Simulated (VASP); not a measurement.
A run of VASP 6.6.1 is set up as follows.

File INCAR:

```
SYSTEM = Ti16Si32B
ALGO     = Normal         ! electronic algorithm
EDIFF    = 1E-6           ! SCF threshold, eV
ENCUT    = 520            ! plane-wave cutoff, eV
GGA      = PE             ! functional
ISIF     = 2              ! what is computed and relaxed
ISMEAR   = 1              ! smearing method
LASPH    = .TRUE.         ! aspherical terms in the spheres
LCHARG   = .FALSE.        ! write CHGCAR
LREAL    = Auto         
LUSENCCL = .FALSE.      
LWAVE    = .FALSE.        ! write WAVECAR
NBANDS   = 192            ! bands
NELM     = 60             ! most SCF steps
PREC     = Accurate       ! precision mode
SIGMA    = 0.1            ! smearing width, eV
```

File KPOINTS:

```
k-points
0
G
  2 2 2
  0 0 0
```

POSCAR

```
Ti16Si32B
1.0
    4.8081252100      8.2721766700      0.0000000000
    4.8081252100     -8.2721766700      0.0000000000
   -4.8081252100      0.0000000000     -8.5559772500
Ti Si B
16 32 1
Direct
    0.2547103905      0.2468611867     -0.0025900022
    0.3805691763      0.1291331778      0.2546782134
    0.2466489493      0.2622560870      0.4998902960
    0.3739042847      0.1268633810      0.7547142555
    0.2552134798      0.7475315434      0.0028051734
    0.3966119829      0.6187561746      0.2260035229
    0.2296821945      0.7643234596      0.5238067925
    0.3693950860      0.6257991842      0.7452912524
    0.7584427122      0.2519398694      0.0041007589
    0.8832688192      0.1342278779      0.2493725658
    0.7428677276      0.2515617313      0.5012120620
    0.8678433049      0.1203297729      0.7450115649
    0.7584979335      0.7500023461     -0.0013765815
    0.8796768951      0.6310572050      0.2536539003
    0.7448142899      0.7554829450      0.4977197666
    0.8710039317      0.6244502033      0.7544239321
    0.4267493566      0.0832630998      0.0058951770
    0.0874630139      0.4108731763     -0.0053093877
    0.0467057065      0.4660369344      0.2563684937
    0.2145303114      0.2970291539      0.2457941318
    0.4206622047      0.1037367927      0.5114975031
    0.0718361744      0.4236190383      0.5034404457
    0.0386726547      0.4556182952      0.7509032355
    0.2006579819      0.2875389842      0.7467861138
    0.4274179895      0.5762884802     -0.0159244229
    0.0890915613      0.9181352669      0.0022186829
    0.0479352934      0.9680723146      0.2544764831
    0.2036186013      0.8134382656      0.2513394949
    0.4021357402      0.6004926014      0.4920366052
    0.0763337438      0.9298247029      0.5020513583
    0.0358003859      0.9533554990      0.7482861178
    0.2036274030      0.7968852837      0.7673018298
    0.9236988892      0.0789834922     -0.0027777072
    0.5906794835      0.4185790731      0.0027625132
    0.5528840965      0.4554237748      0.2522915778
    0.7112451043      0.2972857395      0.2522200489
    0.9174801077      0.0911777604      0.4985617511
    0.5752088768      0.4275936784      0.5031726797
    0.5375542220      0.4573186291      0.7494620208
    0.7093957320      0.2947498490      0.7558564979
    0.9256305540      0.5790808955      0.0043518115
    0.5906377037      0.9168659877     -0.0034698549
    0.5525535253      0.9661076763      0.2429217539
    0.7215862768      0.8035966142      0.2494457311
    0.9027720333      0.5830466327      0.5021152902
    0.5855624519      0.9221113568      0.4862029057
    0.5418726406      0.9608393937      0.7503691060
    0.7001729271      0.7888054635      0.7467000920
    0.3075592924      0.7098624749      0.3610291273
```

Potentials or basis: VASP PAW PBE potentials, release 64 (Ti_sv, Si, B).

The run is started by

```sh
$ cat potpaw_PBE.64/Ti_sv/POTCAR potpaw_PBE.64/Si/POTCAR potpaw_PBE.64/B/POTCAR > POTCAR
$ mpirun -np 1 vasp_std > vasp.out
```

Predict the largest force.

0.753 eV/Å.

What does it give for the pressure?

2.3 GPa.

What does it give for the band gap on the k mesh?

Zero (an odd number of electrons rules out a gap without spin polarisation).

Stress tensor (GPa, compression positive):
```
2.19 1.27 1.66
1.27 2.99 1.49
1.66 1.49 1.72
```

Caveat: the k points lie up to 0.42 Å⁻¹ apart, too coarse for converged energies and pressures of a metal; an odd number of electrons without spin polarisation forces a metal; a magnetic or distorted state may lie lower.

Run time: the PBE single point behind this (49 atoms in its input) took 5.3 min of wall time on one NVIDIA H100 GPU, with one MPI rank of AMD EPYC 7R13 (Zen 3). The host and GPU were shared with other jobs.
